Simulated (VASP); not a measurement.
# LuBe (Cmcm) in VASP: single point with PBE

Aim: the single point of LuBe with PBE.

Everything below comes from runs of VASP 6.6.1. Logs are shortened: lines on timing, memory, paths and dates and some standing lists are left out, and cuts for length are marked.

## (1) The cell of the first run

Symmetry: Cmcm, No. 63, orthorhombic system. The conventional cell has a = 4.094 Å, b = 9.761 Å, c = 3.655 Å, α = 90.00°, β = 90.00°, γ = 90.00°. Within 3.7 Å of Lu (site symmetry m2m) lie 7 Be at 2.79 to 2.90 Å and 8 Lu at 3.16 to 3.65 Å. Within 3.1 Å of Be (site symmetry m2m) lie 2 Be at 2.38 Å and 7 Lu at 2.79 to 2.90 Å.

## (2) Single point, PBE

File INCAR:

```
PREC = Accurate
ENCUT = 600
EDIFF = 1E-6
ISMEAR = -1
SIGMA = 0.0128
LREAL = F
LASPH = T
NELM = 120
ALGO = Normal
ISIF = 2
LWAVE = F
LCHARG = F
GGA = PE
NBANDS = 35
GGA_COMPAT = F
```

File KPOINTS:

```
Automatic mesh
0
Gamma
  9 9 9
```

File POSCAR:

```
LuBe
1.0
    4.0938870000      0.0000000000      0.0000000000
    2.0469440000     -4.8804540000      0.0000000000
    0.0000000000      0.0000000000     -3.6546460000
Lu Be
2 2
Direct
    0.1320000000      0.7360000000      0.7500000000
    0.8680000000      0.2640000000      0.2500000000
    0.4220000000      0.1560000000      0.7500000000
    0.5780000000      0.8440000000      0.2500000000
```

Potentials or basis: VASP PAW PBE potentials, release 64 (Lu, Be).

The run is started by

```bash
cat potpaw_PBE.64/Lu/POTCAR potpaw_PBE.64/Be/POTCAR > POTCAR
mpirun -np 1 vasp_std > vasp.out
```

OUTCAR:

```text
PREC = Accurate
   ENCUT = 600
   EDIFF = 1E-6
   ISMEAR = -1
   LREAL = F
   LASPH = T
   NELM = 120
   ISIF = 2
   GGA = PE

 ion  position               nearest neighbor table
   1  0.132  0.736  0.750-   4 2.79   4 2.79   4 2.79   4 2.79   3 2.83   3 2.90   3 2.90   2 3.16
                             2 3.16   2 3.58   2 3.58   2 3.58   2 3.58
   2  0.868  0.264  0.250-   3 2.79   3 2.79   3 2.79   3 2.79   4 2.83   4 2.90   4 2.90   1 3.16
                             1 3.16   1 3.58   1 3.58   1 3.58   1 3.58
   3  0.422  0.156  0.750-   4 2.38   4 2.38   2 2.79   2 2.79   2 2.79   2 2.79   1 2.83   1 2.90
                             1 2.90
   4  0.578  0.844  0.250-   3 2.38   3 2.38   1 2.79   1 2.79   1 2.79   1 2.79   2 2.83   2 2.90
                             2 2.90

  LATTYP: Found a base centered orthorhombic cell.
 ALAT       =     4.0938870000
 B/A-ratio  =     2.3842641480
 C/A-ratio  =     0.8927080791

  Lattice vectors:

 A1 = (   2.0469430000,   4.8804540000,   0.0000000000)
 A2 = (   2.0469440000,  -4.8804540000,   0.0000000000)
 A3 = (   0.0000000000,   0.0000000000,  -3.6546460000)

Analysis of symmetry for initial positions (statically):
=====================================================================
 Subroutine PRICEL returns:
 Original cell was already a primitive cell.

 Routine SETGRP: Setting up the symmetry group for a
 base centered orthorhombic supercell.

 Subroutine GETGRP returns: Found  8 space group operations
 (whereof  4 operations were pure point group operations)
 out of a pool of  8 trial point group operations.

The static configuration has the point symmetry C_2h.
 The point group associated with its full space group is D_2h.

Analysis of symmetry for dynamics (positions and initial velocities):
=====================================================================
 Subroutine PRICEL returns:
 Original cell was already a primitive cell.

 Routine SETGRP: Setting up the symmetry group for a
 base centered orthorhombic supercell.

 Subroutine GETGRP returns: Found  8 space group operations
 (whereof  4 operations were pure point group operations)
 out of a pool of  8 trial point group operations.

The dynamic configuration has the point symmetry C_2h.
 The point group associated with its full space group is D_2h.

 Subroutine INISYM returns: Found  8 space group operations
 (whereof  4 operations are pure point group operations),
 and found     1 'primitive' translations

----------------------------------------------------------------------------------------

                                     Primitive cell

  volume of cell :      73.0199

  direct lattice vectors                    reciprocal lattice vectors
     4.093887000  0.000000000  0.000000000     0.244266635  0.102449510  0.000000000
     2.046944000 -4.880454000  0.000000000     0.000000000 -0.204898970  0.000000000
     0.000000000  0.000000000 -3.654646000     0.000000000  0.000000000 -0.273624313

  length of vectors
     4.093887000  5.292335116  3.654646000     0.264881277  0.204898970  0.273624313

  position of ions in fractional coordinates (direct lattice)
     0.132000000  0.736000000  0.750000000
     0.868000000  0.264000000  0.250000000
     0.422000000  0.156000000  0.750000000
     0.578000000  0.844000000  0.250000000

  ion indices of the primitive-cell ions
   primitive index   ion index
                 1           1
                 2           2
                 3           3
                 4           4

----------------------------------------------------------------------------------------

 KPOINTS: Automatic mesh

Automatic generation of k-mesh.
 Grid dimensions read from file:
 generate k-points for:    9    9    9

 Generating k-lattice:

  Cartesian coordinates                     Fractional coordinates (reciprocal lattice)
     0.027140737  0.011383279  0.000000000     0.111111111  0.000000000  0.000000000
     0.000000000 -0.022766552  0.000000000     0.000000000  0.111111111  0.000000000
     0.000000000  0.000000000 -0.030402701     0.000000000  0.000000000  0.111111111

  Length of vectors
     0.029431253  0.022766552  0.030402701

  Shift w.r.t. Gamma in fractional coordinates (k-lattice)
     0.000000000  0.000000000  0.000000000

 Subroutine IBZKPT returns following result:
 ===========================================

 Found    125 irreducible k-points:

 Following reciprocal coordinates:
            Coordinates               Weight
  0.000000  0.000000  0.000000      1.000000
  0.111111  0.000000  0.000000      4.000000
  0.222222  0.000000  0.000000      4.000000
  0.333333  0.000000  0.000000      4.000000
  0.444444  0.000000  0.000000      4.000000
  0.000000  0.111111  0.000000      2.000000
[... 16 lines left out ...]
 -0.111111  0.333333  0.000000      4.000000
  0.000000  0.444444  0.000000      2.000000
 [... further k-points ...]
   k-points           NKPTS =    125   k-points in BZ     NKDIM =    125   number of bands    NBANDS=     35
   number of dos      NEDOS =    301   number of ions     NIONS =      4
   total plane-waves  NPLWV =  45360
   dimension x,y,z NGX =    36 NGY =   42 NGZ =   30
   dimension x,y,z NGXF=    72 NGYF=   84 NGZF=   60
   ions per type =               2   2
   NGX,Y,Z   is equivalent  to a cutoff of  14.62, 13.19, 13.65 a.u.
   NGXF,Y,Z  is equivalent  to a cutoff of  29.24, 26.39, 27.29 a.u.
 SYSTEM =  unknown system
   PREC   = accura    normal or accurate (medium, high low for compatibility)
   ISTART =      0    job   : 0-new  1-cont  2-samecut
   ICHARG =      2    charge: 1-file 2-atom 10-const
   ISPIN  =      1    spin polarized calculation?
   LNONCOLLINEAR =      F non collinear calculations
   LSORBIT =      F    spin-orbit coupling
   LASPH  =      T    aspherical Exc in radial PAW
   ENCUT  =  600.0 eV  44.10 Ry    6.64 a.u.   8.18 10.57  7.30*2*pi/ulx,y,z
   NELM   =    120;   NELMIN=  2; NELMDL= -5     # of ELM steps
   EDIFF  = 0.1E-05   stopping-criterion for ELM
   LREAL  =      F    real-space projection
   EDIFFG = 0.1E-04   stopping-criterion for IOM
   NSW    =      0    number of steps for IOM
   IBRION =     -1    ionic relax: 0-MD 1-quasi-New 2-CG
   NFREE  =      0    steps in history (QN), initial steepest desc. (CG)
   ISIF   =      2    stress and relaxation
   ISYM   =      2    0-nonsym 1-usesym 2-fastsym
   POTIM  = 0.5000    time-step for ionic-motion
   TEBEG  =    0.0;   TEEND  =   0.0 temperature during run
   PSTRESS=    0.0 pullay stress
   NELECT =      54.0000    total number of electrons
   NUPDOWN=      -1.0000    fix difference up-down
   EMIN   =  10.00;   EMAX   =-10.00  energy-range for DOS
   EFERMI =   0.00;   METHOD = LEGACY
   ISMEAR =    -1;   SIGMA  =   0.01  broadening in eV -4-tet -1-fermi 0-gaus
   EFERMI_NEDOS =   21; number of points for ismear=-14 and -15
   IALGO  =     38    algorithm
   IMIX   =      4    mixing-type and parameters
     AMIX     =   0.40;   BMIX     =  1.00
     AMIX_MAG =   1.60;   BMIX_MAG =  1.00
  volume/ion in A,a.u.               =      18.25       123.19
  Fermi-wavevector in a.u.,A,eV,Ry     =   1.480445  2.797635 29.820127  2.191717
  Thomas-Fermi vector in A             =   2.594478
   LORBIT       =      0    0 simple, 1 ext, 2 COOP (PROOUT), +10 PAW based schemes
   GGA     = PE    functional components
   LHFCALC =     F    Hartree Fock is set to
   AEXX    =    0.0000 exact exchange contribution
   IVDW    =     0    specifies the selected vdW correction
   LEPSILON=     F    determine dielectric tensor
   LRPA    =     F    only Hartree local field effects (RPA)
 non-spin polarized calculation
  energy-cutoff  :      600.00
  volume of cell :       73.02
 maximum number of plane-waves:      2459
 NGX is ok and might be reduce to    36

 number of electron      53.9999999 magnetization

 Free energy of the ion-electron system (eV)
  ---------------------------------------------------
  ext. energy  EPLUGINS =         0.00000000
  ---------------------------------------------------
  free energy    TOTEN  =       -15.85028013 eV

  energy without entropy =      -15.84631541  energy(sigma->0) =      -15.84829777

 E-fermi :   2.7877     XC(G=0): -10.7666

 val. band max:        2.7874637073   @ k =   0.0000   0.3333   0.0000
 cond. band min:       2.7891586196   @ k =   0.0000   0.3333   0.2222
 fundamental gap:      0.0016949123
 Fermi energy:         2.7877291863

 k-point     1 :       0.0000    0.0000    0.0000
  band No.  band energies     occupation
      1     -52.8455      2.00000
      2     -52.8012      2.00000
      3     -23.8267      2.00000
      4     -23.5160      2.00000
      5     -23.4857      2.00000
      6     -23.4639      2.00000
[... 27 lines left out ...]
     34       7.5388      0.00000
     35       8.9381      0.00000

 k-point     2 :       0.1111    0.0000    0.0000
  band No.  band energies     occupation
      1     -52.8448      2.00000
      2     -52.8018      2.00000
      3     -23.8214      2.00000
      4     -23.5119      2.00000
      5     -23.5006      2.00000
      6     -23.4635      2.00000
[... 27 lines left out ...]
     34       7.8927      0.00000
     35       9.1652      0.00000

 k-point     3 :       0.2222    0.0000    0.0000
  band No.  band energies     occupation
      1     -52.8429      2.00000
      2     -52.8031      2.00000
      3     -23.8078      2.00000
      4     -23.5334      2.00000
      5     -23.5011      2.00000
      6     -23.4660      2.00000
[... 27 lines left out ...]
     34       8.7676      0.00000
     35       9.1036      0.00000
[... 723 lines left out ...]
 k-point    23 :      -0.1111    0.3333    0.0000
  band No.  band energies     occupation
      1     -52.8357      2.00000
      2     -52.8109      2.00000
      3     -23.7298      2.00000
      4     -23.5580      2.00000
      5     -23.4604      2.00000
      6     -23.4376      2.00000
[... 27 lines left out ...]
     34       8.0801      0.00000
     35       8.3774      0.00000

 k-point    24 :       0.0000    0.4444    0.0000
  band No.  band energies     occupation
      1     -52.8341      2.00000
      2     -52.8126      2.00000
      3     -23.7104      2.00000
      4     -23.5589      2.00000
      5     -23.4511      2.00000
      6     -23.4448      2.00000
[... 27 lines left out ...]
     34       7.9657      0.00000
     35       8.4485      0.00000

 [... further k-points ...]

------------------------ aborting loop because EDIFF is reached ----------------------------------------

  FORCE on cell =-STRESS in cart. coord.  units (eV):
  Direction    XX          YY          ZZ          XY          YZ          ZX
  --------------------------------------------------------------------------------------
  -------------------------------------------------------------------------------------
  Total        2.2314965      1.6579622      2.4618742     -0.0000002      0.0000000      0.0000000
  in kB       48.9627039     36.3784193     54.0175702     -0.0000037      0.0000000      0.0000000
  external PRESSURE =      46.4528978 kB  Pullay stress =       0.0000000 kB

 VOLUME and BASIS-vectors are now :
 -----------------------------------------------------------------------------
  energy-cutoff  :      600.00
  volume of cell :       73.02
      direct lattice vectors                 reciprocal lattice vectors
     4.093887000  0.000000000  0.000000000     0.244266635  0.102449510  0.000000000
     2.046944000 -4.880454000  0.000000000     0.000000000 -0.204898970  0.000000000
     0.000000000  0.000000000 -3.654646000     0.000000000  0.000000000 -0.273624313

 POSITION                                       TOTAL-FORCE (eV/Angst)
 -----------------------------------------------------------------------------------
      2.04694     -3.59201     -2.74098        -0.000000      0.722178     -0.000000
      4.09389     -1.28844     -0.91366         0.000000     -0.722178      0.000000
      2.04694     -0.76135     -2.74098        -0.000000      0.962295      0.000000
      4.09389     -4.11910     -0.91366         0.000000     -0.962295      0.000000
 -----------------------------------------------------------------------------------
    total drift:                                0.000000     -0.000000      0.000000

  FREE ENERGIE OF THE ION-ELECTRON SYSTEM (eV)
  ---------------------------------------------------
  free  energy   TOTEN  =       -15.8502801299 eV

  energy  without entropy=      -15.8463154129  energy(sigma->0) =      -15.84829777
```

Run time: 5.1 min. Hardware: 1 thread of Intel Xeon 8481C, shared host; peak memory 0.46 GiB.

Results:

| Item | Value |
| --- | --- |
| Free energy | -15.8503 eV |
| Pressure | 4.6 GPa |
| Largest force | 0.962 eV/Å |
| Band gap on the k mesh | zero (bands 27 and 28 overlap by 1.12 eV) |

Forces in eV/Å, atoms in the order of the input:
```
Lu   0.000  0.722  0.000
Lu   0.000 -0.722  0.000
Be   0.000  0.962  0.000
Be   0.000 -0.962  0.000
```

Caveat: the cell stands under pressure; spin-orbit coupling is left out, which moves the levels of the heavy elements.
